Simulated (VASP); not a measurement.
# Ag (Fm-3m) in VASP: electric field gradients with PBEsol

Aim: the electric field gradients of Ag with PBEsol.

Program: VASP 6.6.1. These are calculated values, not measurements. Logs are shortened: lines on timing, memory, paths and dates and some standing lists are left out, and cuts for length are marked.

## Step 1: The cell of the first run

The structure is cubic, space group Fm-3m (No. 225). The conventional cell has a = 4.085 Å, b = 4.085 Å, c = 4.085 Å, α = 90.00°, β = 90.00°, γ = 90.00°. Within 3.8 Å of Ag (site symmetry m-3m) lie 12 Ag at 2.89 Å.

## Step 2: Electric field gradients, PBEsol

Contents of INCAR:

```
SYSTEM = Ag
  PREC = Accurate
  ENCUT = 400
  EDIFF = 1E-8
  ISMEAR = -1
  SIGMA = 0.05
  LREAL = .False.
  LASPH = .True.
  NELM = 120
  ALGO = Normal
  ISIF = 2
  LWAVE = .False.
  LCHARG = .False.
  GGA = PS
  LEFG = .True.
  NBANDS = 54
  GGA_COMPAT = .False.
```

Contents of KPOINTS:

```
Automatic mesh
0
Gamma
  3 3 3
  0 0 0
```

Contents of POSCAR:

```
Ag
1.0
    0.0000000000      4.0855000000      4.0855000000
    4.0855000000      0.0000000000      4.0855000000
    4.0855000000      4.0855000000      0.0000000000
Ag
8
Direct
    0.0000000000      0.0000000000      0.0000000000
    0.0000000000      0.0000000000      0.5000000000
    0.0000000000      0.5000000000      0.0000000000
    0.0000000000      0.5000000000      0.5000000000
    0.5000000000      0.0000000000      0.0000000000
    0.5000000000      0.0000000000      0.5000000000
    0.5000000000      0.5000000000      0.0000000000
    0.5000000000      0.5000000000      0.5000000000
```

Potentials or basis: VASP PAW PBE potentials, release 64 (Ag).

The run is started by

```
cat potpaw_PBE.64/Ag/POTCAR > POTCAR
mpirun -np 1 vasp_std > vasp.out
```

OUTCAR:

```text
SYSTEM = Ag
   PREC = Accurate
   ENCUT = 400
   EDIFF = 1E-8
   ISMEAR = -1
   LREAL = .False.
   LASPH = .True.
   NELM = 120
   ISIF = 2
   GGA = PS

 ion  position               nearest neighbor table
   1  0.000  0.000  0.000-   2 2.89   3 2.89   5 2.89   2 2.89   4 2.89   6 2.89   3 2.89   4 2.89
                             7 2.89   5 2.89   6 2.89   7 2.89
   2  0.000  0.000  0.500-   1 2.89   4 2.89   6 2.89   1 2.89   3 2.89   5 2.89   3 2.89   4 2.89
                             8 2.89   5 2.89   6 2.89   8 2.89
   3  0.000  0.500  0.000-   1 2.89   4 2.89   7 2.89   2 2.89   4 2.89   8 2.89   1 2.89   2 2.89
                             5 2.89   5 2.89   7 2.89   8 2.89
   4  0.000  0.500  0.500-   2 2.89   3 2.89   8 2.89   1 2.89   3 2.89   7 2.89   1 2.89   2 2.89
                             6 2.89   6 2.89   7 2.89   8 2.89
   5  0.500  0.000  0.000-   1 2.89   6 2.89   7 2.89   2 2.89   6 2.89   8 2.89   3 2.89   7 2.89
                             8 2.89   1 2.89   2 2.89   3 2.89
   6  0.500  0.000  0.500-   2 2.89   5 2.89   8 2.89   1 2.89   5 2.89   7 2.89   4 2.89   7 2.89
                             8 2.89   1 2.89   2 2.89   4 2.89
   7  0.500  0.500  0.000-   3 2.89   5 2.89   8 2.89   4 2.89   6 2.89   8 2.89   1 2.89   5 2.89
                             6 2.89   1 2.89   3 2.89   4 2.89
   8  0.500  0.500  0.500-   4 2.89   6 2.89   7 2.89   3 2.89   5 2.89   7 2.89   2 2.89   5 2.89
                             6 2.89   2 2.89   3 2.89   4 2.89

  LATTYP: Found a face centered cubic cell.
 ALAT       =     8.1710000000

  Lattice vectors:

 A1 = (   0.0000000000,   4.0855000000,   4.0855000000)
 A2 = (   4.0855000000,   0.0000000000,   4.0855000000)
 A3 = (   4.0855000000,   4.0855000000,   0.0000000000)

Analysis of symmetry for initial positions (statically):
=====================================================================
 Subroutine PRICEL returns following result:

  LATTYP: Found a face centered cubic cell.
 ALAT       =     4.0855000000

  Lattice vectors:

 A1 = (   0.0000000000,   2.0427500000,   2.0427500000)
 A2 = (   2.0427500000,   0.0000000000,   2.0427500000)
 A3 = (   2.0427500000,   2.0427500000,   0.0000000000)

   8 primitive cells build up your supercell.

 Routine SETGRP: Setting up the symmetry group for a
 face centered cubic supercell.

 Subroutine GETGRP returns: Found 48 space group operations
 (whereof 48 operations were pure point group operations)
 out of a pool of 48 trial point group operations.

The static configuration has the point symmetry O_h .

Analysis of symmetry for dynamics (positions and initial velocities):
=====================================================================
 Subroutine PRICEL returns following result:

  LATTYP: Found a face centered cubic cell.
 ALAT       =     4.0855000000

  Lattice vectors:

 A1 = (   0.0000000000,   2.0427500000,   2.0427500000)
 A2 = (   2.0427500000,   0.0000000000,   2.0427500000)
 A3 = (   2.0427500000,   2.0427500000,   0.0000000000)

   8 primitive cells build up your supercell.

 Routine SETGRP: Setting up the symmetry group for a
 face centered cubic supercell.

 Subroutine GETGRP returns: Found 48 space group operations
 (whereof 48 operations were pure point group operations)
 out of a pool of 48 trial point group operations.

The dynamic configuration has the point symmetry O_h .

 Subroutine INISYM returns: Found 48 space group operations
 (whereof 48 operations are pure point group operations),
 and found     8 'primitive' translations

----------------------------------------------------------------------------------------

                                     Primitive cell

  volume of cell :      17.0481

  direct lattice vectors                    reciprocal lattice vectors
     0.000000000  2.042750000  2.042750000    -0.244768082  0.244768082  0.244768082
     2.042750000  0.000000000  2.042750000     0.244768082 -0.244768082  0.244768082
     2.042750000  2.042750000  0.000000000     0.244768082  0.244768082 -0.244768082

  length of vectors
     2.888884755  2.888884755  2.888884755     0.423950755  0.423950755  0.423950755

  position of ions in fractional coordinates (direct lattice)
     0.000000000  0.000000000  0.000000000

  ion indices of the primitive-cell ions
   primitive index   ion index
                 1           1

----------------------------------------------------------------------------------------

 KPOINTS: Automatic mesh

Automatic generation of k-mesh.
 Grid dimensions read from file:
 generate k-points for:    3    3    3

 Generating k-lattice:

  Cartesian coordinates                     Fractional coordinates (reciprocal lattice)
    -0.040794680  0.040794680  0.040794680     0.333333333  0.000000000  0.000000000
     0.040794680 -0.040794680  0.040794680     0.000000000  0.333333333  0.000000000
     0.040794680  0.040794680 -0.040794680     0.000000000  0.000000000  0.333333333

  Length of vectors
     0.070658459  0.070658459  0.070658459

  Shift w.r.t. Gamma in fractional coordinates (k-lattice)
     0.000000000  0.000000000  0.000000000

 Subroutine IBZKPT returns following result:
 ===========================================

 Found      4 irreducible k-points:

 Following reciprocal coordinates:
            Coordinates               Weight
  0.000000  0.000000  0.000000      1.000000
  0.333333  0.000000  0.000000      8.000000
  0.333333  0.333333  0.000000      6.000000
 -0.333333  0.333333  0.000000     12.000000
   k-points           NKPTS =      4   k-points in BZ     NKDIM =      4   number of bands    NBANDS=     54
   number of dos      NEDOS =    301   number of ions     NIONS =      8
   total plane-waves  NPLWV =  64000
   dimension x,y,z NGX =    40 NGY =   40 NGZ =   40
   dimension x,y,z NGXF=    80 NGYF=   80 NGZF=   80
   ions per type =               8
   NGX,Y,Z   is equivalent  to a cutoff of  11.51, 11.51, 11.51 a.u.
   NGXF,Y,Z  is equivalent  to a cutoff of  23.02, 23.02, 23.02 a.u.
 SYSTEM =  Ag
   PREC   = accura    normal or accurate (medium, high low for compatibility)
   ISTART =      0    job   : 0-new  1-cont  2-samecut
   ICHARG =      2    charge: 1-file 2-atom 10-const
   ISPIN  =      1    spin polarized calculation?
   LNONCOLLINEAR =      F non collinear calculations
   LSORBIT =      F    spin-orbit coupling
   LASPH  =      T    aspherical Exc in radial PAW
   ENCUT  =  400.0 eV  29.40 Ry    5.42 a.u.   9.42  9.42  9.42*2*pi/ulx,y,z
   NELM   =    120;   NELMIN=  2; NELMDL= -5     # of ELM steps
   EDIFF  = 0.1E-07   stopping-criterion for ELM
   LREAL  =      F    real-space projection
   EDIFFG = 0.1E-06   stopping-criterion for IOM
   NSW    =      0    number of steps for IOM
   IBRION =     -1    ionic relax: 0-MD 1-quasi-New 2-CG
   NFREE  =      0    steps in history (QN), initial steepest desc. (CG)
   ISIF   =      2    stress and relaxation
   ISYM   =      2    0-nonsym 1-usesym 2-fastsym
   POTIM  = 0.5000    time-step for ionic-motion
   TEBEG  =    0.0;   TEEND  =   0.0 temperature during run
   PSTRESS=    0.0 pullay stress
   NELECT =      88.0000    total number of electrons
   NUPDOWN=      -1.0000    fix difference up-down
   EMIN   =  10.00;   EMAX   =-10.00  energy-range for DOS
   EFERMI =   0.00;   METHOD = LEGACY
   ISMEAR =    -1;   SIGMA  =   0.05  broadening in eV -4-tet -1-fermi 0-gaus
   EFERMI_NEDOS =   21; number of points for ismear=-14 and -15
   IALGO  =     38    algorithm
   IMIX   =      4    mixing-type and parameters
     AMIX     =   0.40;   BMIX     =  1.00
     AMIX_MAG =   1.60;   BMIX_MAG =  1.00
  volume/ion in A,a.u.               =      17.05       115.05
  Fermi-wavevector in a.u.,A,eV,Ry     =   1.414644  2.673290 27.228221  2.001218
  Thomas-Fermi vector in A             =   2.536165
   LORBIT       =      0    0 simple, 1 ext, 2 COOP (PROOUT), +10 PAW based schemes
   GGA     = PS    functional components
   LHFCALC =     F    Hartree Fock is set to
   AEXX    =    0.0000 exact exchange contribution
   IVDW    =     0    specifies the selected vdW correction
   LEPSILON=     F    determine dielectric tensor
   LRPA    =     F    only Hartree local field effects (RPA)
 non-spin polarized calculation
  energy-cutoff  :      400.00
  volume of cell :      136.38
 maximum number of plane-waves:      2492
 NGX is ok and might be reduce to    40

 number of electron      88.0000039 magnetization

 Free energy of the ion-electron system (eV)
  ---------------------------------------------------
  ext. energy  EPLUGINS =         0.00000000
  ---------------------------------------------------
  free energy    TOTEN  =       -25.91562464 eV

  energy without entropy =      -25.85582654  energy(sigma->0) =      -25.88572559

 E-fermi :   8.0485     XC(G=0): -12.4131

 val. band max:        8.0226421755   @ k =  -0.3333   0.3333   0.0000
 cond. band min:       8.7947539906   @ k =   0.3333   0.0000   0.0000
 fundamental gap:      0.7721118151
 Fermi energy:         8.0485326194

 k-point     1 :       0.0000    0.0000    0.0000
  band No.  band energies     occupation
      1       0.4017      2.00000
      2       1.8089      2.00000
      3       1.8089      2.00000
      4       1.8089      2.00000
      5       1.8428      2.00000
      6       1.8428      2.00000
[... 46 lines left out ...]
     53      14.9498      0.00000
     54      14.9498      0.00000

 k-point     2 :       0.3333    0.0000    0.0000
  band No.  band energies     occupation
      1       1.2002      2.00000
      2       1.9504      2.00000
      3       2.1292      2.00000
      4       2.1292      2.00000
      5       2.1292      2.00000
      6       2.2465      2.00000
[... 46 lines left out ...]
     53      15.9919      0.00000
     54      15.9919      0.00000

 k-point     3 :       0.3333    0.3333    0.0000
  band No.  band energies     occupation
      1       1.4710      2.00000
      2       2.1890      2.00000
      3       2.2972      2.00000
      4       2.3275      2.00000
      5       2.3275      2.00000
      6       2.3988      2.00000
[... 46 lines left out ...]
     53      15.0739      0.00000
     54      15.0739      0.00000

 k-point     4 :      -0.3333    0.3333    0.0000
  band No.  band energies     occupation
      1       2.2484      2.00000
      2       2.3329      2.00000
      3       2.3329      2.00000
      4       2.4902      2.00000
      5       2.7247      2.00000
      6       2.7247      2.00000
[... 46 lines left out ...]
     53      17.7615      0.00000
     54      17.7672      0.00000

------------------------ aborting loop because EDIFF is reached ----------------------------------------

  FORCE on cell =-STRESS in cart. coord.  units (eV):
  Direction    XX          YY          ZZ          XY          YZ          ZX
  --------------------------------------------------------------------------------------
  -------------------------------------------------------------------------------------
  Total       -1.9865789     -1.9865789     -1.9865789      0.0000000      0.0000000     -0.0000000
  in kB      -23.3373078    -23.3373078    -23.3373078      0.0000000      0.0000000     -0.0000000
  external PRESSURE =     -23.3373078 kB  Pullay stress =       0.0000000 kB

 VOLUME and BASIS-vectors are now :
 -----------------------------------------------------------------------------
  energy-cutoff  :      400.00
  volume of cell :      136.38
      direct lattice vectors                 reciprocal lattice vectors
     0.000000000  4.085500000  4.085500000    -0.122384041  0.122384041  0.122384041
     4.085500000  0.000000000  4.085500000     0.122384041 -0.122384041  0.122384041
     4.085500000  4.085500000  0.000000000     0.122384041  0.122384041 -0.122384041

 POSITION                                       TOTAL-FORCE (eV/Angst)
 -----------------------------------------------------------------------------------
      0.00000      0.00000      0.00000         0.000000     -0.000000     -0.000000
      2.04275      2.04275      0.00000        -0.000000     -0.000000      0.000000
      2.04275      0.00000      2.04275        -0.000000     -0.000000      0.000000
      4.08550      2.04275      2.04275        -0.000000      0.000000     -0.000000
      0.00000      2.04275      2.04275         0.000000     -0.000000     -0.000000
      2.04275      4.08550      2.04275         0.000000      0.000000      0.000000
      2.04275      2.04275      4.08550         0.000000      0.000000     -0.000000
      4.08550      4.08550      4.08550        -0.000000      0.000000      0.000000
 -----------------------------------------------------------------------------------
    total drift:                                0.000000     -0.000000      0.000000

  FREE ENERGIE OF THE ION-ELECTRON SYSTEM (eV)
  ---------------------------------------------------
  free  energy   TOTEN  =       -25.9156246371 eV

  energy  without entropy=      -25.8558265403  energy(sigma->0) =      -25.88572559

 Electric field gradients (V/A^2)
---------------------------------------------------------------------
 ion       V_xx      V_yy      V_zz      V_xy      V_xz      V_yz
---------------------------------------------------------------------
   1       0.000    -0.000    -0.000    -0.001    -0.001    -0.001
   2       0.000    -0.000    -0.000    -0.001    -0.001    -0.001
   3       0.000    -0.000    -0.000    -0.001    -0.001    -0.001
   4       0.000    -0.000    -0.000    -0.001    -0.001    -0.001
   5       0.000    -0.000    -0.000    -0.001    -0.001    -0.001
   6       0.000    -0.000    -0.000    -0.001    -0.001    -0.001
   7       0.000    -0.000    -0.000    -0.001    -0.001    -0.001
   8       0.000    -0.000    -0.000    -0.001    -0.001    -0.001
---------------------------------------------------------------------

 Electric field gradients after diagonalization (V/A^2)
 (convention: |V_zz| > |V_xx| > |V_yy|)
----------------------------------------------------------------------
 ion       V_xx      V_yy      V_zz     asymmetry (V_yy - V_xx)/ V_zz
----------------------------------------------------------------------
   1       0.001     0.001    -0.002       0.000
   2       0.001     0.001    -0.002       0.000
   3       0.001     0.001    -0.002       0.000
   4       0.001     0.001    -0.002       0.000
   5       0.001     0.001    -0.002       0.000
   6       0.001     0.001    -0.002       0.000
   7       0.001     0.001    -0.002       0.000
   8       0.001     0.001    -0.002       0.000
----------------------------------------------------------------------

           NMR quadrupolar parameters

 Cq : quadrupolar parameter    Cq=e*Q*V_zz/h
 eta: asymmetry parameters     (V_yy - V_xx)/ V_zz
 Q  : nuclear electric quadrupole moment in mb (millibarn)
----------------------------------------------------------------------
 ion       Cq(MHz)       eta       Q (mb)
----------------------------------------------------------------------
   1      -0.000       0.000       1.000
   2      -0.000       0.000       1.000
   3      -0.000       0.000       1.000
   4      -0.000       0.000       1.000
   5      -0.000       0.000       1.000
   6      -0.000       0.000       1.000
   7      -0.000       0.000       1.000
   8      -0.000       0.000       1.000
----------------------------------------------------------------------
```

Wall time 36 s (1 thread of Intel Xeon 8481C, shared host); peak memory 0.23 GiB.

What came out:

* Free energy: -25.9156 eV
* Pressure: -2.3 GPa
* Band gap on the k mesh: zero (bands 44 and 45 overlap by 1.09 eV)
* Largest electric field gradient by atom: under 0.05 V/Å² on every atom

Caveat: the k points lie up to 0.44 Å⁻¹ apart, too coarse for converged energies and pressures of a metal; the PAW data sets were made with another functional, which shifts forces and pressure a little.

The gap in the log of VASP goes by the Fermi energy; the results here count the filled bands.